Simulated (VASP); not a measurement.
# AlNi3 in VASP: further runs

Runs on AlNi3. Level: LDA. Tasks: single point.

Program: VASP 6.6.1. These are calculated values, not measurements. Logs are shortened: lines on timing, memory, paths and dates and some standing lists are left out, and cuts for length are marked.

**1. The cell of the first run**

The cell holds a slab with vacuum, 20 atoms: a = 4.921 Å, b = 4.921 Å, c = 22.036 Å, α = 90.00°, β = 90.00°, γ = 120.00°.

**2. Single point, LDA**

File INCAR:

```
PREC = Accurate
ENCUT = 520
EDIFF = 1E-6
ISMEAR = 1
SIGMA = 0.1
LREAL = F
LASPH = T
NELM = 120
ALGO = Normal
ISIF = 2
LWAVE = F
LCHARG = F
LDIPOL = T
IDIPOL = 3
DIPOL = 0.5 0.5 0.500
GGA = CA
NBANDS = 98
GGA_COMPAT = F
NELMDL = -8
```

File KPOINTS:

```
regular mesh
0
Gamma
  6 6 1
```

File POSCAR:

```
AlNi3
1.0
    4.9209947991      0.0000000285      0.0000000000
   -2.4604974243      4.2617064936      0.0000000000
    0.0000000000      0.0000000000     22.0359590482
Ni Al
15 5
Direct
    0.4995611402      0.5004388598      0.3202940360
    0.4995611402     -0.0008777197      0.3202940360
    0.0008777197      0.5004388598      0.3202940360
    0.1658171329      0.8341828671      0.4090528609
    0.1658171329      0.3316342658      0.4090528609
    0.6683657342      0.8341828671      0.4090528609
    0.8333333734      0.1666666266      0.4999995252
    0.8333333734      0.6666667467      0.4999995252
    0.3333332533      0.1666666266      0.4999995252
    0.5008494691      0.4991505309      0.5909462620
    0.5008494691      0.0016989382      0.5909462620
   -0.0016989382      0.4991505309      0.5909462620
    0.1671054995      0.8328945005      0.6797050859
    0.1671054995      0.3342109989      0.6797050859
    0.6657890011      0.8328945005      0.6797050859
    0.0000000000      0.0000000000      0.3157248275
    0.6666666667      0.3333333333      0.4094998610
    0.3333333333      0.6666666667      0.4999997248
    1.0000000000      0.0000000000      0.5904992067
    0.6666666667      0.3333333333      0.6842740981
```

Potentials or basis: VASP PAW LDA potentials, release 64 (Ni, Al).

On the command line:

```console
cat potpaw_LDA.64/Ni/POTCAR potpaw_LDA.64/Al/POTCAR > POTCAR
mpirun -np 1 vasp_std > vasp.out
```

OUTCAR:

```text
PREC = Accurate
   ENCUT = 520
   EDIFF = 1E-6
   ISMEAR = 1
   LREAL = F
   LASPH = T
   NELM = 120
   ISIF = 2
   GGA = CA
   NELMDL = -8

 ion  position               nearest neighbor table
   1  0.500  0.500  0.320-   6 2.42   5 2.42  17 2.43   2 2.45   3 2.45  16 2.46  16 2.46   2 2.47
                             3 2.47
   2  0.500  0.999  0.320-   6 2.42   4 2.42  17 2.43   3 2.45   1 2.45  16 2.46  16 2.46   3 2.47
                             1 2.47
   3  0.001  0.500  0.320-   5 2.42   4 2.42  17 2.43   2 2.45   1 2.45  16 2.46  16 2.46   2 2.47
                             1 2.47
   4  0.166  0.834  0.409-   3 2.42   2 2.42   5 2.45   6 2.45   9 2.45   8 2.45  17 2.46  17 2.46
                            18 2.46   5 2.47   6 2.47  16 2.50
   5  0.166  0.332  0.409-   3 2.42   1 2.42   6 2.45   4 2.45   7 2.45   9 2.45  17 2.46  17 2.46
                            18 2.46   6 2.47   4 2.47  16 2.50
   6  0.668  0.834  0.409-   2 2.42   1 2.42   5 2.45   4 2.45   7 2.45   8 2.45  17 2.46  17 2.46
                            18 2.46   5 2.47   4 2.47  16 2.50
   7  0.833  0.167  0.500-  19 2.45  17 2.45   6 2.45   5 2.45  12 2.45  11 2.45   8 2.46   9 2.46
                            18 2.46  18 2.46   8 2.46   9 2.46
   8  0.833  0.667  0.500-  19 2.45  17 2.45   4 2.45   6 2.45  12 2.45  10 2.45   9 2.46   7 2.46
                            18 2.46  18 2.46   9 2.46   7 2.46
   9  0.333  0.167  0.500-  19 2.45  17 2.45   4 2.45   5 2.45  11 2.45  10 2.45   8 2.46   7 2.46
[... 9 lines left out ...]
  14  0.167  0.334  0.680-  10 2.42  12 2.42  19 2.43  15 2.45  13 2.45  20 2.46  20 2.46  15 2.47
                            13 2.47
  15  0.666  0.833  0.680-  10 2.42  11 2.42  19 2.43  14 2.45  13 2.45  20 2.46  20 2.46  14 2.47
                            13 2.47
  16  0.000  0.000  0.316-   3 2.46   2 2.46   1 2.46   1 2.46   3 2.46   2 2.46   5 2.50   6 2.50
                             4 2.50
  17  0.667  0.333  0.409-   2 2.43   3 2.43   1 2.43   8 2.45   9 2.45   7 2.45   6 2.46   5 2.46
                             4 2.46   4 2.46   6 2.46   5 2.46
  18  0.333  0.667  0.500-   9 2.46   8 2.46   7 2.46   7 2.46   9 2.46   8 2.46  11 2.46  12 2.46
                            10 2.46   4 2.46   5 2.46   6 2.46
  19  0.000  0.000  0.590-  14 2.43  15 2.43  13 2.43   7 2.45   8 2.45   9 2.45  10 2.46  10 2.46
                            12 2.46  12 2.46  11 2.46  11 2.46
  20  0.667  0.333  0.684-  13 2.46  13 2.46  15 2.46  15 2.46  14 2.46  14 2.46  11 2.50  12 2.50
                            10 2.50

  LATTYP: Found a hexagonal cell.
 ALAT       =     4.9209947991
 C/A-ratio  =     4.4779480466

  Lattice vectors:

 A1 = (   4.9209947991,   0.0000000285,   0.0000000000)
 A2 = (  -2.4604974243,   4.2617064936,   0.0000000000)
 A3 = (   0.0000000000,   0.0000000000,  22.0359590482)

Analysis of symmetry for initial positions (statically):
=====================================================================
[... 163 lines left out ...]
     AMIX     =   0.40;   BMIX     =  1.00
     AMIX_MAG =   1.60;   BMIX_MAG =  1.00
  volume/ion in A,a.u.               =      23.11       155.93
  Fermi-wavevector in a.u.,A,eV,Ry     =   1.161395  2.194719 18.352065  1.348839
  Thomas-Fermi vector in A             =   2.297968
   LORBIT       =      0    0 simple, 1 ext, 2 COOP (PROOUT), +10 PAW based schemes
   GGA     = CA    functional components
   LHFCALC =     F    Hartree Fock is set to
   AEXX    =    0.0000 exact exchange contribution
   IVDW    =     0    specifies the selected vdW correction
   LEPSILON=     F    determine dielectric tensor
   LRPA    =     F    only Hartree local field effects (RPA)
 non-spin polarized calculation
 Methfessel and Paxton  Order N= 1 SIGMA  =   0.10
  energy-cutoff  :      520.00
  volume of cell :      462.13
 maximum number of plane-waves:     12490
 NGX is ok and might be reduce to    40
   NGX = 19   NGY = 19   NGZ = 81

 number of electron     165.0000037 magnetization

 dipolmoment           0.000000      0.000000      0.000712 electrons x Angstroem

 Free energy of the ion-electron system (eV)
  ---------------------------------------------------
  ext. energy  EPLUGINS =         0.00000000
  ---------------------------------------------------
  free energy    TOTEN  =      -123.02167466 eV

  energy without entropy =     -123.00626178  energy(sigma->0) =     -123.01653704

 E-fermi :   1.9183     XC(G=0):  -7.0054

 val. band max:        1.9161934860   @ k =   0.3333  -0.0000   0.0000
 cond. band min:       1.9189536017   @ k =   0.3333   0.1667   0.0000
 fundamental gap:      0.0027601157
 Fermi energy:         1.9182929904

 k-point     1 :       0.0000    0.0000    0.0000
  band No.  band energies     occupation
      1      -8.1641      2.00000
      2      -7.2130      2.00000
      3      -5.8040      2.00000
      4      -4.3604      2.00000
      5      -3.9439      2.00000
      6      -2.6739      2.00000
[... 668 lines left out ...]
     93       5.3168      0.00000
     94       5.4267      0.00000
 [bands above 94 left out]

------------------------ aborting loop because EDIFF is reached ----------------------------------------

 vacuum level on the upper side and lower side of the slab       (xc-potential included)        -0.194        -0.200

  FORCE on cell =-STRESS in cart. coord.  units (eV):
  Direction    XX          YY          ZZ          XY          YZ          ZX
  --------------------------------------------------------------------------------------
  -------------------------------------------------------------------------------------
  Total       -5.7452790     -5.7452790      0.0618305      0.0000000      0.0000000     -0.0000000
  in kB      -19.9183475    -19.9183475      0.2143605      0.0000000      0.0000000     -0.0000000
  external PRESSURE =     -13.2074449 kB  Pullay stress =       0.0000000 kB

 VOLUME and BASIS-vectors are now :
 -----------------------------------------------------------------------------
  energy-cutoff  :      520.00
  volume of cell :      462.13
      direct lattice vectors                 reciprocal lattice vectors
     4.920994799  0.000000029  0.000000000     0.203210944  0.117323895  0.000000000
    -2.460497424  4.261706494  0.000000000    -0.000000001  0.234647787  0.000000000
     0.000000000  0.000000000 22.035959048     0.000000000  0.000000000  0.045380371

 POSITION                                       TOTAL-FORCE (eV/Angst)
 -----------------------------------------------------------------------------------
      1.22701      2.13272      7.05799        -0.001795      0.001036     -0.008472
     -0.00000      4.25797      7.05799         0.000000     -0.002072     -0.008472
     -1.22701      2.13272      7.05799         0.001795      0.001036     -0.008472
     -1.23652      3.55504      9.01387        -0.001381      0.000797     -0.010797
     -0.00000      1.41333      9.01387         0.000000     -0.001594     -0.010797
      1.23652      3.55504      9.01387         0.001381      0.000797     -0.010797
[... 12 lines left out ...]
      0.00000      0.00000     13.01222         0.000000     -0.000000     -0.002042
      2.46050      1.42057     15.07864         0.000000     -0.000000     -0.029761
 -----------------------------------------------------------------------------------
    total drift:                                0.000000      0.000000      0.098921

  FREE ENERGIE OF THE ION-ELECTRON SYSTEM (eV)
  ---------------------------------------------------
  free  energy   TOTEN  =      -123.0216746636 eV

  energy  without entropy=     -123.0062617840  energy(sigma->0) =     -123.01653704

 vacuum level on the upper side and lower side of the slab         6.885         6.879
```

OSZICAR:

```text
N       E                     dE             d eps       ncg     rms          rms(c)
DAV:   1     0.131097056105E+04    0.13110E+04   -0.72464E+04  1372   0.184E+03
DAV:   2    -0.311102984459E+01   -0.13141E+04   -0.12711E+04  1372   0.416E+02
DAV:   3    -0.138097606478E+03   -0.13499E+03   -0.12467E+03  1474   0.183E+02
[... 28 lines left out ...]
DAV:  32    -0.123021640875E+03   -0.67535E-04   -0.10022E-05  1514   0.331E-02    0.136E-02
DAV:  33    -0.123021660180E+03   -0.19306E-04   -0.32434E-06  1108   0.145E-02    0.693E-03
DAV:  34    -0.123021670671E+03   -0.10490E-04   -0.11971E-06   864   0.663E-03    0.455E-03
DAV:  35    -0.123021673706E+03   -0.30352E-05   -0.44447E-07   828   0.384E-03    0.289E-03
DAV:  36    -0.123021674664E+03   -0.95787E-06   -0.79925E-08   722   0.207E-03
   1 F= -.12302167E+03 E0= -.12301654E+03  d E =-.154129E-01
```

Run time: 20 min. Hardware: 1 thread of Oxide Virtual Turin-like, shared host; peak memory 0.52 GiB.

What came out:

| Item | Value |
| --- | --- |
| Free energy | -123.0217 eV |
| Largest force | 0.030 eV/Å |
| Band gap on the k mesh | zero (an odd number of electrons rules out a gap without spin polarisation) |

Forces in eV/Å, atoms in the order of the input:
```
Ni  -0.002  0.001 -0.008
Ni   0.000 -0.002 -0.008
Ni   0.002  0.001 -0.008
Ni  -0.001  0.001 -0.011
Ni   0.000 -0.002 -0.011
Ni   0.001  0.001 -0.011
Ni   0.000  0.000  0.000
Ni   0.000  0.000  0.000
Ni   0.000  0.000  0.000
Ni   0.001 -0.001  0.011
Ni   0.000  0.002  0.011
Ni  -0.001 -0.001  0.011
Ni   0.002 -0.001  0.008
Ni   0.000  0.002  0.008
Ni  -0.002 -0.001  0.008
Al   0.000  0.000  0.030
Al   0.000  0.000  0.002
Al   0.000  0.000  0.000
Al   0.000  0.000 -0.002
Al   0.000  0.000 -0.030
```

Levels at points of the mesh, in eV from the Fermi level:
```tsv
k point	band 81	band 82	band 83	band 84	band 85	band 86
(0.00, 0.00, 0.00)	0.08	0.10	0.22	0.23	0.52	0.67
(0.50, 0.00, 0.00)	-0.06	-0.03	0.03	0.11	0.33	0.82
```

**3. Single point, LDA**

File INCAR:

```
SYSTEM = AlNi3
PREC     = Accurate       ! precision mode
ENCUT    = 520            ! plane-wave cutoff, eV
EDIFF    = 1E-6           ! SCF threshold, eV
ISMEAR   = 1              ! smearing method
SIGMA    = 0.1            ! smearing width, eV
LREAL    = .FALSE.        ! projectors in reciprocal space
LASPH    = .TRUE.         ! aspherical terms in the spheres
NELM     = 120            ! most SCF steps
ALGO     = Normal         ! electronic algorithm
ISIF     = 2              ! what is computed and relaxed
LWAVE    = .FALSE.        ! write WAVECAR
LCHARG   = .FALSE.        ! write CHGCAR
LDIPOL   = .TRUE.       
IDIPOL   = 3            
DIPOL    = 0.5 0.5 0.500
NBANDS   = 98             ! bands
GGA_COMPAT= .FALSE.      
NELMDL   = -8
```

File KPOINTS:

```
Automatic mesh
0
G
  9 9 1
  0 0 0
```

Edit POSCAR of step 2 so:

```diff
@@ -3,3 +3,3 @@
     4.9209947991      0.0000000285      0.0000000000
-   -2.4604974243      4.2617064936      0.0000000000
+   -2.4604974242      4.2617064936      0.0000000000
     0.0000000000      0.0000000000     22.0359590482
```

Potentials or basis: VASP PAW LDA potentials, release 64 (Ni, Al).

On the command line:

```console
cat potpaw_LDA.64/Ni/POTCAR potpaw_LDA.64/Al/POTCAR > POTCAR
mpirun -np 1 vasp_std > vasp.out
```

OUTCAR:

```text
SYSTEM = AlNi3
   PREC = Accurate
   ENCUT = 520
   EDIFF = 1E-6
   ISMEAR = 1
   LREAL = .FALSE.
   LASPH = .TRUE.
   NELM = 120
   ISIF = 2
   NELMDL = -8

 ion  position               nearest neighbor table
   1  0.500  0.500  0.320-   6 2.42   5 2.42  17 2.43   2 2.45   3 2.45  16 2.46  16 2.46   2 2.47
                             3 2.47
   2  0.500  0.999  0.320-   6 2.42   4 2.42  17 2.43   1 2.45   3 2.45  16 2.46  16 2.46   1 2.47
                             3 2.47
   3  0.001  0.500  0.320-   5 2.42   4 2.42  17 2.43   2 2.45   1 2.45  16 2.46  16 2.46   2 2.47
                             1 2.47
   4  0.166  0.834  0.409-   3 2.42   2 2.42   5 2.45   6 2.45   9 2.45   8 2.45  17 2.46  17 2.46
                            18 2.46   5 2.47   6 2.47  16 2.50
[... 1430 lines left out ...]
 -----------------------------------------------------------------------------
  energy-cutoff  :      520.00
  volume of cell :      462.13
      direct lattice vectors                 reciprocal lattice vectors
     4.920994799  0.000000029  0.000000000     0.203210944  0.117323895  0.000000000
    -2.460497424  4.261706494  0.000000000    -0.000000001  0.234647787  0.000000000
     0.000000000  0.000000000 22.035959048     0.000000000  0.000000000  0.045380371

 POSITION                                       TOTAL-FORCE (eV/Angst)
 -----------------------------------------------------------------------------------
      1.22701      2.13272      7.05799        -0.001600      0.000924     -0.014322
     -0.00000      4.25797      7.05799         0.000000     -0.001847     -0.014322
     -1.22701      2.13272      7.05799         0.001600      0.000924     -0.014322
     -1.23652      3.55504      9.01387        -0.005482      0.003165     -0.003450
     -0.00000      1.41333      9.01387         0.000000     -0.006330     -0.003450
      1.23652      3.55504      9.01387         0.005482      0.003165     -0.003450
[... 12 lines left out ...]
      0.00000      0.00000     13.01222        -0.000000     -0.000000     -0.002526
      2.46050      1.42057     15.07864        -0.000000     -0.000000     -0.018988
 -----------------------------------------------------------------------------------
    total drift:                                0.000000      0.000000      0.098894

  FREE ENERGIE OF THE ION-ELECTRON SYSTEM (eV)
  ---------------------------------------------------
  free  energy   TOTEN  =      -123.0288591568 eV

  energy  without entropy=     -123.0176199054  energy(sigma->0) =     -123.02511274

 vacuum level on the upper side and lower side of the slab         6.849         6.843
```

stdout:

```text
POSCAR found type information on POSCAR NiAl
 POSCAR found :  2 types and      20 ions
 scaLAPACK will be used
 -----------------------------------------------------------------------------
|                                                                             |
|                                                                             |
|     You have a (more or less) 'large supercell' and for larger cells it     |
|     might be more efficient to use real-space projection operators.         |
|     Therefore, try LREAL= Auto in the INCAR file.                           |
|     Mind: For very accurate calculation, you might also keep the            |
|     reciprocal projection scheme (i.e. LREAL=.FALSE.).                      |
|                                                                             |
 -----------------------------------------------------------------------------

 LDA part: xc-table for (Slater(with rela. corr.)+CA(PZ))
 , standard interpolation
 POSCAR, INCAR and KPOINTS ok, starting setup
 FFT: planning ... GRIDC
 FFT: planning ... GRID_SOFT
 FFT: planning ... GRID
 WAVECAR not read
 entering main loop
```

Wall time 35 min (1 thread of Oxide Virtual Turin-like, shared host); peak memory 0.63 GiB.

What came out:

* Free energy: -123.0289 eV
* Largest force: 0.019 eV/Å
* Band gap on the k mesh: zero (an odd number of electrons rules out a gap without spin polarisation)

Forces on the atoms (eV/Å):
```
Ni  -0.002  0.001 -0.014
Ni   0.000 -0.002 -0.014
Ni   0.002  0.001 -0.014
Ni  -0.005  0.003 -0.003
Ni   0.000 -0.006 -0.003
Ni   0.005  0.003 -0.003
Ni   0.000  0.000  0.000
Ni   0.000  0.000  0.000
Ni   0.000  0.000  0.000
Ni   0.005 -0.003  0.003
Ni   0.000  0.006  0.003
Ni  -0.005 -0.003  0.003
Ni   0.002 -0.001  0.014
Ni   0.000  0.002  0.014
Ni  -0.002 -0.001  0.014
Al   0.000  0.000  0.019
Al   0.000  0.000  0.003
Al   0.000  0.000  0.000
Al   0.000  0.000 -0.003
Al   0.000  0.000 -0.019
```

Spin polarisation is off, so any magnetic state and its effect on volume and gap are missing.
